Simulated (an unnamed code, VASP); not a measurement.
One calculation of BeB2N, two programs

INCAR

```
ALGO = Normal ; EDIFF = 1E-6
ENCUT = 520 ; GGA = PE
ISIF = 2 ; ISMEAR = 0
ISPIN = 2 ; LASPH = T
LCHARG = F ; LORBIT = 11
LREAL = F ; LWAVE = F
MAGMOM = 0 0 0 1 ; NBANDS = 18
NELM = 150 ; PREC = Accurate
SIGMA = 0.1
```

The input KPOINTS:

```
k-points
0
Gamma
  8 8 4
```

Contents of POSCAR:

```
BeB2N
1.0
    1.8999719500     -1.5224041700      0.0000000000
    1.8999719500      1.5224041700      0.0000000000
   -1.1428017700      0.0000000000      5.4551644100
Be B N
1 2 1
Direct
    0.0000000000      0.0000000000      0.0000000000
    0.0000000000      0.5000000000      0.5000000000
    0.5000000000      0.0000000000      0.5000000000
    0.5000000000      0.5000000000      0.5000000000
```

Input for the unnamed code:

```yaml
crystal:
  lattice:
    - [1.89997195, -1.52240417, 0.0]
    - [1.89997195, 1.52240417, 0.0]
    - [-1.14280177, 0.0, 5.45516441]
  atoms:
    - { symbol: Be, position: [0.0, 0.0, 0.0] }
    - { symbol: B, position: [0.0, 0.5, 0.5] }
    - { symbol: B, position: [0.5, 0.0, 0.5] }
    - { symbol: "N", position: [0.5, 0.5, 0.5], spin: 1.0 }
basis:
  ecutwfc: 420
kpoints:
  mp_grid: { grid: [8, 8, 4] }
hamiltonian:
  xc: pbe
scf:
  occupations: { method: gaussian, width: 0.1 }
  lower_state_search: "off"
output:
  forces: true
  stress: true
  eigenvalues: true
  populations: true
magnetization:
  spin_polarized: true
```

Alike in both runs: task single point; functional PBE; k mesh 8 × 8 × 4; occupations gaussian, width 0.1 eV; collinear spin.

|  | VASP | unnamed code |
| --- | --- | --- |
| version | VASP 6.6.1 | unnamed code |
| potentials or method | VASP PAW PBE potentials, release 64 (Be, B, N), cutoff 520 eV | scalar-relativistic, plane waves, PAW |
| valence electrons in the cell | 13 | 13 |

|  | VASP | unnamed code | unnamed code less VASP |
| --- | --- | --- | --- |
| gap on the k mesh at the Fermi level (eV) | none | none | - |
| net moment per atom (μB) | 0.00 | 0.00 | 0.000 |

A gap of «none» marks a metal or a gap that the smearing closes. The unnamed code's warnings: seeded moment not kept.

Time and hardware:

|  | unnamed code | VASP |
| --- | --- | --- |
| wall time | 16 s | not given |
| run on | 1 thread | 1 core |
| processor | Intel Xeon at 2.5 GHz (Skylake/Cascade Lake) | AMD EPYC 7R13 |
| launch command | `dft run input.yaml --threads 1 --pin off --max-ram 2560MiB --backend cpu --events-out ev --progress --plain --runs-dir out` | `mpirun -np 1 vasp_std > vasp.out` |

Each run was timed once on a host shared with other jobs, which can slow it. A time includes anything else that the run computed. The unnamed code was a development build. These times show the scale of the cost.
